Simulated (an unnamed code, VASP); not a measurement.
## One calculation of BP, two programs

```
B P
1.0
    -0.03024    2.23807    2.23807
     2.23807   -0.03024    2.23807
     2.23807    2.23807   -0.03024
B P
1 1
Direct
  0.99940 0.99940 0.99940
  0.25060 0.25060 0.25060
```

Change from the starting cell: shear_111 strain -2.0%.

Alike in both runs: task single point; functional PBE; k mesh 10 × 10 × 10; occupations fermi-dirac, width 0.02 eV; no spin polarisation.

```csv
,VASP,unnamed code
version,VASP 6.6.1,unnamed code
potentials or method,"VASP PAW PBE potentials, release 64 (B, P)","plane waves, PAW"
plane-wave cutoff (eV),520,420
valence electrons in the cell,8,8
```

VASP gave:

| Quantity | Value |
| --- | --- |
| gap on the k mesh at the Fermi level (eV) | 1.08 |
| pressure (GPa) | 4.6 |
| traceless stress, the component that is largest in VASP (GPa) | 2.65 |
| rms of the force components (eV/Å) | 0.010 |

Q: What did the unnamed code give for the same quantities?

A: gap on the k mesh at the Fermi level (eV): 1.08; pressure (GPa): 4.8; traceless stress, the component that is largest in VASP (GPa): 2.64; rms of the force components (eV/Å): 0.011.

Atom by atom the forces differ by 0.001 eV/Å (rms over components).

Time and hardware:

- unnamed code: 4.3 s of wall time on 2 threads (processor not recorded), started by `dft run input.yaml --threads 2 --pin off --max-ram 2211MiB --backend cpu --events-out ev --progress --plain --runs-dir out`.

Each run was timed once on a host shared with other jobs, which can slow it. A time includes anything else that the run computed. The unnamed code was a development build.
